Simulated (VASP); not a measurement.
# HfO2 (Fm-3m) in VASP: single point with PBE0

Aim: the single point of HfO2 with PBE0.

All numbers are computed with VASP 6.6.1; they aren't measurements. Logs are shortened: lines on timing, memory, paths and dates and some standing lists are left out, and cuts for length are marked.

## Step 1: The cell of the first run

Symmetry: Fm-3m, No. 225, cubic system. The conventional cell has a = 5.058 Å, b = 5.058 Å, c = 5.058 Å, α = 90.00°, β = 90.00°, γ = 90.00°. Hf (site symmetry m-3m) has 8 O at 2.19 Å within 2.9 Å. Within 2.9 Å of O (site symmetry -43m) lie 4 Hf at 2.19 Å and 6 O at 2.53 Å.

## Step 2: Single point, PBE0

POSCAR reads:

```
HfO2
1.0
    0.0000000000      2.5291823184      2.5291823184
    2.5291823184      0.0000000000      2.5291823184
    2.5291823184      2.5291823184      0.0000000000
Hf O
1 2
Direct
    0.0000000000      0.0000000000      0.0000000000
    0.2500000000      0.2500000000      0.2500000000
    0.7500000000      0.7500000000      0.7500000000
```

INCAR.step1 reads:

```
SYSTEM = HfO2
ALGO     = Normal         ! electronic algorithm
EDIFF    = 1E-5           ! SCF threshold, eV
ENCUT    = 520            ! plane-wave cutoff, eV
GGA      = PE             ! functional
GGA_COMPAT= .False.      
ISIF     = 2              ! what is computed and relaxed
ISMEAR   = 0              ! smearing method
LASPH    = .True.         ! aspherical terms in the spheres
LCHARG   = .False.        ! write CHGCAR
LREAL    = .False.        ! projectors in reciprocal space
LWAVE    = .True.         ! write WAVECAR
NBANDS   = 18             ! bands
NELM     = 120            ! most SCF steps
PREC     = Accurate       ! precision mode
SIGMA    = 0.01           ! smearing width, eV
```

INCAR.step2 reads:

```
SYSTEM = HfO2
AEXX     = 0.25           ! exact-exchange fraction
ALGO     = Normal         ! electronic algorithm
EDIFF    = 1E-6           ! SCF threshold, eV
ENCUT    = 520            ! plane-wave cutoff, eV
GGA      = PE             ! functional
GGA_COMPAT= .False.      
ISIF     = 2              ! what is computed and relaxed
ISMEAR   = 0              ! smearing method
ISTART   = 1            
LASPH    = .True.         ! aspherical terms in the spheres
LCHARG   = .False.        ! write CHGCAR
LHFCALC  = .True.         ! exact exchange
LREAL    = .False.        ! projectors in reciprocal space
LWAVE    = .False.        ! write WAVECAR
NBANDS   = 18             ! bands
NELM     = 120            ! most SCF steps
PREC     = Accurate       ! precision mode
PRECFOCK = Normal       
SIGMA    = 0.01           ! smearing width, eV
```

KPOINTS reads:

```
k-points
0
Gamma
  6 6 6
  0 0 0
```

Potentials or basis: VASP PAW PBE potentials, release 64 (Hf_pv, O).

Launch:

```sh
cat potpaw_PBE.64/Hf_pv/POTCAR potpaw_PBE.64/O/POTCAR > POTCAR
cp INCAR.step1 INCAR
mpirun -np 1 vasp_std > vasp.out
cp INCAR.step2 INCAR
mpirun -np 1 vasp_std > vasp.out
```

OUTCAR:

```text
SYSTEM = HfO2
   AEXX = 0.25
   EDIFF = 1E-6
   ENCUT = 520
   GGA = PE
   ISIF = 2
   ISMEAR = 0
   ISTART = 1
   LASPH = .True.
   LHFCALC = .True.
   LREAL = .False.
   NELM = 120
   PREC = Accurate
   PRECFOCK = Normal

 ion  position               nearest neighbor table
   1  0.000  0.000  0.000-   3 2.19   3 2.19   3 2.19   2 2.19   3 2.19   2 2.19   2 2.19   2 2.19

   2  0.250  0.250  0.250-   1 2.19   1 2.19   1 2.19   1 2.19
   3  0.750  0.750  0.750-   1 2.19   1 2.19   1 2.19   1 2.19

  LATTYP: Found a face centered cubic cell.
 ALAT       =     5.0583646368

  Lattice vectors:

 A1 = (   0.0000000000,   2.5291823184,   2.5291823184)
 A2 = (   2.5291823184,   0.0000000000,   2.5291823184)
 A3 = (   2.5291823184,   2.5291823184,   0.0000000000)

Analysis of symmetry for initial positions (statically):
=====================================================================
 Subroutine PRICEL returns:
 Original cell was already a primitive cell.

 Routine SETGRP: Setting up the symmetry group for a
 face centered cubic supercell.

 Subroutine GETGRP returns: Found 48 space group operations
 (whereof 48 operations were pure point group operations)
 out of a pool of 48 trial point group operations.

The static configuration has the point symmetry O_h .

Analysis of symmetry for dynamics (positions and initial velocities):
=====================================================================
 Subroutine PRICEL returns:
 Original cell was already a primitive cell.

 Routine SETGRP: Setting up the symmetry group for a
 face centered cubic supercell.

 Subroutine GETGRP returns: Found 48 space group operations
 (whereof 48 operations were pure point group operations)
 out of a pool of 48 trial point group operations.

The dynamic configuration has the point symmetry O_h .

 Subroutine INISYM returns: Found 48 space group operations
 (whereof 48 operations are pure point group operations),
 and found     1 'primitive' translations

----------------------------------------------------------------------------------------

                                     Primitive cell

  volume of cell :      32.3572

  direct lattice vectors                    reciprocal lattice vectors
     0.000000000  2.529182318  2.529182318    -0.197692352  0.197692352  0.197692352
     2.529182318  0.000000000  2.529182318     0.197692352 -0.197692352  0.197692352
     2.529182318  2.529182318  0.000000000     0.197692352  0.197692352 -0.197692352

  length of vectors
     3.576803936  3.576803936  3.576803936     0.342413197  0.342413197  0.342413197

  position of ions in fractional coordinates (direct lattice)
     0.000000000  0.000000000  0.000000000
     0.250000000  0.250000000  0.250000000
     0.750000000  0.750000000  0.750000000

  ion indices of the primitive-cell ions
   primitive index   ion index
                 1           1
                 2           2
                 3           3

----------------------------------------------------------------------------------------

 KPOINTS: k-points

Automatic generation of k-mesh.
 Grid dimensions read from file:
 generate k-points for:    6    6    6

 Generating k-lattice:

  Cartesian coordinates                     Fractional coordinates (reciprocal lattice)
    -0.032948725  0.032948725  0.032948725     0.166666667  0.000000000  0.000000000
     0.032948725 -0.032948725  0.032948725     0.000000000  0.166666667  0.000000000
     0.032948725  0.032948725 -0.032948725     0.000000000  0.000000000  0.166666667

  Length of vectors
     0.057068866  0.057068866  0.057068866

  Shift w.r.t. Gamma in fractional coordinates (k-lattice)
     0.000000000  0.000000000  0.000000000

 Subroutine IBZKPT returns following result:
 ===========================================

 Found     16 irreducible k-points:

 Following reciprocal coordinates:
            Coordinates               Weight
  0.000000  0.000000  0.000000      1.000000
  0.166667  0.000000  0.000000      8.000000
  0.333333  0.000000  0.000000      8.000000
  0.500000  0.000000  0.000000      4.000000
  0.166667  0.166667  0.000000      6.000000
  0.333333  0.166667  0.000000     24.000000
[... 8 lines left out ...]
 -0.333333  0.333333  0.166667     24.000000
 -0.333333  0.500000  0.166667     12.000000
   k-points           NKPTS =     16   k-points in BZ     NKDIM =    216   number of bands    NBANDS=     18
   number of dos      NEDOS =    301   number of ions     NIONS =      3
   total plane-waves  NPLWV =  21952
   dimension x,y,z NGX =    28 NGY =   28 NGZ =   28
   dimension x,y,z NGXF=    56 NGYF=   56 NGZF=   56
   ions per type =               1   2
   NGX,Y,Z   is equivalent  to a cutoff of  13.01, 13.01, 13.01 a.u.
   NGXF,Y,Z  is equivalent  to a cutoff of  26.03, 26.03, 26.03 a.u.
 SYSTEM =  HfO2
   PREC   = accura    normal or accurate (medium, high low for compatibility)
   ISTART =      1    job   : 0-new  1-cont  2-samecut
   ICHARG =      0    charge: 1-file 2-atom 10-const
   ISPIN  =      1    spin polarized calculation?
   LNONCOLLINEAR =      F non collinear calculations
   LSORBIT =      F    spin-orbit coupling
   LASPH  =      T    aspherical Exc in radial PAW
   ENCUT  =  520.0 eV  38.22 Ry    6.18 a.u.   6.65  6.65  6.65*2*pi/ulx,y,z
   NELM   =    120;   NELMIN=  2; NELMDL=  0     # of ELM steps
   EDIFF  = 0.1E-05   stopping-criterion for ELM
   LREAL  =      F    real-space projection
   EDIFFG = 0.1E-04   stopping-criterion for IOM
   NSW    =      0    number of steps for IOM
   IBRION =     -1    ionic relax: 0-MD 1-quasi-New 2-CG
   NFREE  =      0    steps in history (QN), initial steepest desc. (CG)
   ISIF   =      2    stress and relaxation
   ISYM   =      3    0-nonsym 1-usesym 2-fastsym
   POTIM  = 0.5000    time-step for ionic-motion
   TEBEG  =    0.0;   TEEND  =   0.0 temperature during run
   PSTRESS=    0.0 pullay stress
   NELECT =      22.0000    total number of electrons
   NUPDOWN=      -1.0000    fix difference up-down
   EMIN   =  10.00;   EMAX   =-10.00  energy-range for DOS
   EFERMI =   0.00;   METHOD = LEGACY
   ISMEAR =     0;   SIGMA  =   0.01  broadening in eV -4-tet -1-fermi 0-gaus
   EFERMI_NEDOS =   21; number of points for ismear=-14 and -15
   IALGO  =     38    algorithm
   IMIX   =      1    mixing-type and parameters
     AMIX     =   0.40;   BMIX     =  1.00
     AMIX_MAG =   1.60;   BMIX_MAG =  1.00
  volume/ion in A,a.u.               =      10.79        72.79
  Fermi-wavevector in a.u.,A,eV,Ry     =   1.439546  2.720348 28.195259  2.072293
  Thomas-Fermi vector in A             =   2.558390
   LORBIT       =      0    0 simple, 1 ext, 2 COOP (PROOUT), +10 PAW based schemes
   GGA     = PE    functional components
   LHFCALC =     T    Hartree Fock is set to
   PRECFOCK=normal    Normal, Fast or Accurate (Low or Medium for compatibility)
   ENCUT4O =  -1.0   cutoff for four orbital integrals eV
   NKREDX  =     1    reduce k-point grid by
   NKREDY  =     1    reduce k-point grid by
   NKREDZ  =     1    reduce k-point grid by
   AEXX    =    0.2500 exact exchange contribution
   HFSCREEN=    0.0000 screening length (either q_TF or 0.3 A-1)
   HFSCREENC=   0.0000 screening length for correlation (either q_TF or 0.3 A-1)
   ENCUTFOCK=  -1.0 apply spherical cutoff to Coloumb kernel
   IVDW    =     0    specifies the selected vdW correction
   LEPSILON=     F    determine dielectric tensor
   LRPA    =     F    only Hartree local field effects (RPA)
 non-spin polarized calculation
 Gauss-broadening in eV      SIGMA  =   0.01
  energy-cutoff  :      520.00
  volume of cell :       32.36
 maximum number of plane-waves:       893
 NGX is ok and might be reduce to    28
  NGX = 20; NGY = 20; NGZ = 20

 number of electron      21.9999992 magnetization

 Free energy of the ion-electron system (eV)
  ---------------------------------------------------
  ext. energy  EPLUGINS =         0.00000000
  ---------------------------------------------------
  free energy    TOTEN  =       -38.40421314 eV

  energy without entropy =      -38.40421314  energy(sigma->0) =      -38.40421314

 E-fermi :   2.9863     XC(G=0):  -9.3260

 val. band max:        2.9101921751   @ k =   0.5000   0.5000   0.0000
 cond. band min:       9.0327088215   @ k =   0.5000   0.5000   0.0000
 fundamental gap:      6.1225166464
 Fermi energy:         2.9862694066

 k-point     1 :       0.0000    0.0000    0.0000
  band No.  band energies     occupation
      1     -28.2807      2.00000
      2     -28.2807      2.00000
      3     -28.2807      2.00000
      4     -17.6168      2.00000
      5     -14.3730      2.00000
      6      -2.9494      2.00000
[... 10 lines left out ...]
     17      16.1674      0.00000
     18      19.3587      0.00000

 k-point     2 :       0.1667    0.0000    0.0000
  band No.  band energies     occupation
      1     -28.4242      2.00000
      2     -28.2966      2.00000
      3     -28.2966      2.00000
      4     -17.2215      2.00000
      5     -14.6738      2.00000
      6      -2.6649      2.00000
[... 10 lines left out ...]
     17      15.6678      0.00000
     18      18.9749      0.00000

 k-point     3 :       0.3333    0.0000    0.0000
  band No.  band energies     occupation
      1     -28.6915      2.00000
      2     -28.3284      2.00000
      3     -28.3284      2.00000
      4     -16.5126      2.00000
      5     -15.0705      2.00000
      6      -2.0768      2.00000
[... 10 lines left out ...]
     17      15.1361      0.00000
     18      17.8608      0.00000

 k-point     4 :       0.5000    0.0000    0.0000
  band No.  band energies     occupation
      1     -28.8168      2.00000
      2     -28.3442      2.00000
      3     -28.3442      2.00000
      4     -16.3072      2.00000
      5     -15.0600      2.00000
      6      -1.7890      2.00000
[... 207 lines left out ...]
      4     -15.8346      2.00000
      5     -15.4342      2.00000
      6      -2.4911      2.00000
[... 10 lines left out ...]
     17      16.5190      0.00000
     18      19.3626      0.00000

 k-point    15 :      -0.3333    0.3333    0.1667
  band No.  band energies     occupation
      1     -28.7007      2.00000
      2     -28.5734      2.00000
      3     -28.4029      2.00000
      4     -15.6959      2.00000
      5     -15.3825      2.00000
      6      -2.4745      2.00000
[... 10 lines left out ...]
     17      17.3170      0.00000
     18      19.4216      0.00000

 k-point    16 :      -0.3333    0.5000    0.1667
  band No.  band energies     occupation
      1     -28.7480      2.00000
      2     -28.5426      2.00000
      3     -28.4372      2.00000
      4     -15.6230      2.00000
      5     -15.3538      2.00000
      6      -3.4729      2.00000
[... 10 lines left out ...]
     17      18.5981      0.00000
     18      19.3572      0.00000

------------------------ aborting loop because EDIFF is reached ----------------------------------------

  FORCE on cell =-STRESS in cart. coord.  units (eV):
  Direction    XX          YY          ZZ          XY          YZ          ZX
  --------------------------------------------------------------------------------------
  -------------------------------------------------------------------------------------
  Total       -1.0562929     -1.0562929     -1.0562929     -0.0000000      0.0000000      0.0000000
  in kB      -52.3027536    -52.3027536    -52.3027536     -0.0000000      0.0000000      0.0000000
  external PRESSURE =     -52.3027536 kB  Pullay stress =       0.0000000 kB

 VOLUME and BASIS-vectors are now :
 -----------------------------------------------------------------------------
  energy-cutoff  :      520.00
  volume of cell :       32.36
      direct lattice vectors                 reciprocal lattice vectors
     0.000000000  2.529182318  2.529182318    -0.197692352  0.197692352  0.197692352
     2.529182318  0.000000000  2.529182318     0.197692352 -0.197692352  0.197692352
     2.529182318  2.529182318  0.000000000     0.197692352  0.197692352 -0.197692352

 POSITION                                       TOTAL-FORCE (eV/Angst)
 -----------------------------------------------------------------------------------
      0.00000      0.00000      0.00000        -0.000000     -0.000000     -0.000000
      1.26459      1.26459      1.26459        -0.000000     -0.000000     -0.000000
      3.79377      3.79377      3.79377         0.000000      0.000000      0.000000
 -----------------------------------------------------------------------------------
    total drift:                               -0.000000     -0.000000     -0.000000

  FREE ENERGIE OF THE ION-ELECTRON SYSTEM (eV)
  ---------------------------------------------------
  free  energy   TOTEN  =       -38.4042131374 eV

  energy  without entropy=      -38.4042131374  energy(sigma->0) =      -38.40421314
```

Run time: 43 min. Hardware: 1 thread of Intel Xeon Platinum 8259CL at 2.50GHz (Skylake/Cascade Lake), shared host; peak memory 0.17 GiB.

What came out:

| Quantity | Value |
| --- | --- |
| Free energy | -38.4042 eV |
| Pressure | -5.2 GPa |
| Band gap on the k mesh | 6.12 eV |

Caveat: the cell stands under tension; the PAW data sets were made with another functional, which shifts forces and pressure a little; spin-orbit coupling is left out, which moves the levels of the heavy elements.
